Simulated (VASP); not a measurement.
# KC18 in VASP: single point with PBE

Aim: the single point of KC18 with PBE.

All numbers are computed with VASP 6.6.1; they aren't measurements. Logs are shortened: lines on timing, memory, paths and dates and some standing lists are left out, and cuts for length are marked.

## Step 1: The cell of the first run

The cell holds a slab with vacuum, 19 atoms: a = 7.380 Å, b = 7.380 Å, c = 20.000 Å, α = 90.00°, β = 90.00°, γ = 120.00°.

## Step 2: Single point, PBE

The input, INCAR:

```
  ALGO = Normal
  DIPOL = 0.5 0.5 0.507
  EDIFF = 1E-6
  ENCUT = 520
  GGA = PE
  GGA_COMPAT = False
  IDIPOL = 3
  ISIF = 2
  ISMEAR = 0
  LASPH = True
  LCHARG = True
  LDIPOL = True
  LELF = True
  LREAL = False
  LVACPOTAV = True
  LVHAR = True
  LWAVE = False
  NBANDS = 56
  NELM = 120
  NELMDL = -8
  PREC = Accurate
  SIGMA = 0.05
```

The input, KPOINTS:

```
k-points
0
Gamma
  6 6 1
```

The input, POSCAR:

```
KC18
1.0
    7.3800000000      0.0000000000      0.0000000000
   -3.6900000000      6.3912674799      0.0000000000
    0.0000000000      0.0000000000     20.0000000000
C K
18 1
Direct
    0.0000000000      0.0000000000      0.5000000000
    0.1107195573      0.2220368976      0.4999616458
    0.0000005600      0.3333549543      0.5000042564
    0.1110969851      0.5555479370      0.5000051744
    0.0003778281      0.6668660306      0.4999634386
    0.1110966904      0.8889033096      0.5000025190
    0.3331339694     -0.0003778281      0.4999634386
    0.4442519251      0.2218576918      0.4993454193
    0.3329552355      0.3331545097      0.4993454936
    0.4442519910      0.5557480090      0.4993465233
    0.3331341523      0.6668658477      0.4999645015
    0.4444520630      0.8889030149      0.5000051744
    0.6666450457     -0.0000005600      0.5000042564
    0.7779632725      0.2220367275      0.4999635641
    0.6668455835      0.3331544165      0.4993456403
    0.7781423082      0.5557480749      0.4993454193
    0.6668454903      0.6670447645      0.4993454936
    0.7779631024      0.8892804427      0.4999616458
    0.5555555556      0.4444444444      0.6335598463
```

Potentials or basis: VASP PAW PBE potentials, release 64 (C, K_sv).

The run is started by

```console
$ cat potpaw_PBE.64/C/POTCAR potpaw_PBE.64/K_sv/POTCAR > POTCAR
$ mpirun -np 1 vasp_std > vasp.out
```

OUTCAR:

```text
EDIFF = 1E-6
   ENCUT = 520
   GGA = PE
   ISIF = 2
   ISMEAR = 0
   LASPH = True
   LREAL = False
   NELM = 120
   NELMDL = -8
   PREC = Accurate

 ion  position               nearest neighbor table
   1  0.000  0.000  0.500-   2 1.42  18 1.42   6 1.42
   2  0.111  0.222  0.500-   1 1.42   3 1.42   9 1.42
   3  0.000  0.333  0.500-   2 1.42  14 1.42   4 1.42
   4  0.111  0.556  0.500-  11 1.42   5 1.42   3 1.42
   5  0.000  0.667  0.500-   4 1.42   6 1.42  16 1.42
   6  0.111  0.889  0.500-   5 1.42   7 1.42   1 1.42
[... 10 lines left out ...]
  17  0.667  0.667  0.499-  18 1.42  10 1.42  16 1.42
  18  0.778  0.889  0.500-   1 1.42  13 1.42  17 1.42
  19  0.556  0.444  0.634-

  LATTYP: Found a hexagonal cell.
 ALAT       =     7.3800000000
 C/A-ratio  =     2.7100271003

  Lattice vectors:

 A1 = (   7.3800000000,   0.0000000000,   0.0000000000)
 A2 = (  -3.6900000000,   6.3912674799,   0.0000000000)
 A3 = (   0.0000000000,   0.0000000000,  20.0000000000)

Analysis of symmetry for initial positions (statically):
=====================================================================
 Subroutine PRICEL returns:
 Original cell was already a primitive cell.

 Routine SETGRP: Setting up the symmetry group for a
 hexagonal supercell.

 Subroutine GETGRP returns: Found  2 space group operations
 (whereof  2 operations were pure point group operations)
 out of a pool of 24 trial point group operations.

The static configuration has the point symmetry C_1h.

Analysis of symmetry for dynamics (positions and initial velocities):
=====================================================================
 Subroutine PRICEL returns:
 Original cell was already a primitive cell.

 Routine SETGRP: Setting up the symmetry group for a
 hexagonal supercell.

 Subroutine GETGRP returns: Found  2 space group operations
 (whereof  2 operations were pure point group operations)
 out of a pool of 24 trial point group operations.

The dynamic configuration has the point symmetry C_1h.

 Subroutine INISYM returns: Found  2 space group operations
 (whereof  2 operations are pure point group operations),
 and found     1 'primitive' translations

----------------------------------------------------------------------------------------

                                     Primitive cell

  volume of cell :     943.3511

[... 117 lines left out ...]
   ISYM   =      2    0-nonsym 1-usesym 2-fastsym
   POTIM  = 0.5000    time-step for ionic-motion
   TEBEG  =    0.0;   TEEND  =   0.0 temperature during run
   PSTRESS=    0.0 pullay stress
   NELECT =      81.0000    total number of electrons
   NUPDOWN=      -1.0000    fix difference up-down
   EMIN   =  10.00;   EMAX   =-10.00  energy-range for DOS
   EFERMI =   0.00;   METHOD = LEGACY
   ISMEAR =     0;   SIGMA  =   0.05  broadening in eV -4-tet -1-fermi 0-gaus
   EFERMI_NEDOS =   21; number of points for ismear=-14 and -15
   IALGO  =     38    algorithm
   IMIX   =      4    mixing-type and parameters
     AMIX     =   0.40;   BMIX     =  1.00
     AMIX_MAG =   1.60;   BMIX_MAG =  1.00
  volume/ion in A,a.u.               =      49.65       335.06
  Fermi-wavevector in a.u.,A,eV,Ry     =   0.722235  1.364827  7.097123  0.521624
  Thomas-Fermi vector in A             =   1.812146
   LORBIT       =      0    0 simple, 1 ext, 2 COOP (PROOUT), +10 PAW based schemes
   GGA     = PE    functional components
   LHFCALC =     F    Hartree Fock is set to
   AEXX    =    0.0000 exact exchange contribution
   IVDW    =     0    specifies the selected vdW correction
   LEPSILON=     F    determine dielectric tensor
   LRPA    =     F    only Hartree local field effects (RPA)
 non-spin polarized calculation
 Gauss-broadening in eV      SIGMA  =   0.05
  energy-cutoff  :      520.00
  volume of cell :      943.35
 maximum number of plane-waves:     25412
   NGX = 27   NGY = 27   NGZ = 75

 number of electron      81.0000000 magnetization

 dipolmoment           0.000000      0.000000     -0.379527 electrons x Angstroem

 Free energy of the ion-electron system (eV)
  ---------------------------------------------------
  ext. energy  EPLUGINS =         0.00000000
  ---------------------------------------------------
  free energy    TOTEN  =      -166.91471588 eV

  energy without entropy =     -166.90701105  energy(sigma->0) =     -166.91086346

 E-fermi :  -1.1118     XC(G=0):  -2.8169

 val. band max:       -1.1342097068   @ k =   0.1667   0.0000   0.0000
 cond. band min:      -1.0077004466   @ k =  -0.1667   0.3333   0.0000
 fundamental gap:      0.1265092602
 Fermi energy:        -1.1118376037

 k-point     1 :       0.0000    0.0000    0.0000
  band No.  band energies     occupation
      1     -34.1939      2.00000
      2     -21.5134      2.00000
      3     -19.0281      2.00000
      4     -18.9429      2.00000
      5     -18.9429      2.00000
      6     -18.8638      2.00000
[... 704 lines left out ...]
     51       1.9065      0.00000
     52       2.0419      0.00000
 [bands above 52 left out]

------------------------ aborting loop because EDIFF is reached ----------------------------------------

  FORCE on cell =-STRESS in cart. coord.  units (eV):
  Direction    XX          YY          ZZ          XY          YZ          ZX
  --------------------------------------------------------------------------------------
  -------------------------------------------------------------------------------------
  Total        6.8387272      6.8387978     -0.0480384      0.0000611      0.0000120     -0.0000207
  in kB       11.6148208     11.6149406     -0.0815878      0.0001038      0.0000203     -0.0000351
  external PRESSURE =       7.7160578 kB  Pullay stress =       0.0000000 kB

 VOLUME and BASIS-vectors are now :
 -----------------------------------------------------------------------------
  energy-cutoff  :      520.00
  volume of cell :      943.35
      direct lattice vectors                 reciprocal lattice vectors
     7.380000000  0.000000000  0.000000000     0.135501355  0.078231744  0.000000000
    -3.690000000  6.391267480  0.000000000     0.000000000  0.156463488  0.000000000
     0.000000000  0.000000000 20.000000000     0.000000000  0.000000000  0.050000000

 POSITION                                       TOTAL-FORCE (eV/Angst)
 -----------------------------------------------------------------------------------
      0.00000      0.00000     10.00000        -0.003691      0.002131      0.000463
     -0.00221      1.41910      9.99923         0.002126      0.001316      0.000205
     -1.23008      2.13056     10.00009         0.000102     -0.004680     -0.000051
     -1.23008      3.55066     10.00010        -0.000135      0.004408     -0.000047
     -2.45795      4.26212      9.99927        -0.002263     -0.001056      0.000152
     -2.46016      5.68122     10.00005         0.003944     -0.002277     -0.000012
[... 11 lines left out ...]
      2.45992      5.68363      9.99923        -0.000076     -0.002499      0.000205
      2.46000      2.84056     12.67120        -0.000077      0.000045      0.013917
 -----------------------------------------------------------------------------------
    total drift:                               -0.000316      0.000182     -0.001469

  FREE ENERGIE OF THE ION-ELECTRON SYSTEM (eV)
  ---------------------------------------------------
  free  energy   TOTEN  =      -166.9147158750 eV

  energy  without entropy=     -166.9070110499  energy(sigma->0) =     -166.91086346

 vacuum level on the upper side and lower side of the slab         0.890         2.379
```

OSZICAR:

```text
N       E                     dE             d eps       ncg     rms          rms(c)
DAV:   1     0.727901238401E+03    0.72790E+03   -0.30143E+04  1624   0.107E+03
DAV:   2    -0.459180022540E+02   -0.77382E+03   -0.73046E+03  2232   0.257E+02
DAV:   3    -0.177586971890E+03   -0.13167E+03   -0.13124E+03  1992   0.111E+02
[... 18 lines left out ...]
DAV:  22    -0.166914674951E+03   -0.96078E-04   -0.11997E-05  1448   0.603E-03    0.279E-03
DAV:  23    -0.166914692634E+03   -0.17683E-04   -0.13240E-06  1168   0.266E-03    0.221E-03
DAV:  24    -0.166914710508E+03   -0.17874E-04   -0.12759E-06  1032   0.240E-03    0.158E-03
DAV:  25    -0.166914715729E+03   -0.52209E-05   -0.11113E-06  1144   0.231E-03    0.744E-04
DAV:  26    -0.166914715875E+03   -0.14612E-06   -0.36459E-07  1168   0.167E-03
   1 F= -.16691472E+03 E0= -.16691086E+03  d E =-.770483E-02
```

It took 37 min on 1 thread of Intel Xeon 8259CL, shared host; peak memory 1.2 GiB.

Results:

* Free energy: -166.9147 eV
* Largest force: 0.014 eV/Å
* Band gap on the k mesh: zero (an odd number of electrons rules out a gap without spin polarisation)

Forces in eV/Å, atoms in the order of the input:
```
C   -0.004  0.002  0.000
C    0.002  0.001  0.000
C    0.000 -0.005  0.000
C    0.000  0.004  0.000
C   -0.002 -0.001  0.000
C    0.004 -0.002  0.000
C    0.000  0.002  0.000
C    0.000 -0.004 -0.002
C   -0.003 -0.002 -0.003
C   -0.003  0.002 -0.003
C    0.002 -0.001  0.000
C   -0.004 -0.002  0.000
C    0.004  0.002  0.000
C   -0.002  0.001  0.000
C    0.003 -0.002 -0.003
C    0.003  0.002 -0.002
C    0.000  0.004 -0.003
C    0.000 -0.002  0.000
K    0.000  0.000  0.014
```

Levels at points of the mesh, in eV from the Fermi level:
| k point | band 37 | band 38 | band 39 | band 40 | band 41 | band 42 | band 43 | band 44 |
| --- | --- | --- | --- | --- | --- | --- | --- | --- |
| (0.00, 0.00, 0.00) | -3.81 | -3.81 | -0.91 | -0.91 | -0.89 | -0.89 | -0.19 | 1.54 |
| (0.50, 0.00, 0.00) | -3.61 | -3.54 | -3.52 | -3.24 | 0.50 | 0.72 | 1.00 | 1.53 |
| (0.50, 0.50, 0.00) | -3.61 | -3.54 | -3.52 | -3.24 | 0.50 | 0.72 | 1.00 | 1.53 |

Caveat: an odd number of electrons without spin polarisation forces a metal; a magnetic or distorted state may lie lower.

The gap in the log of VASP goes by the Fermi energy; the results here count the filled bands.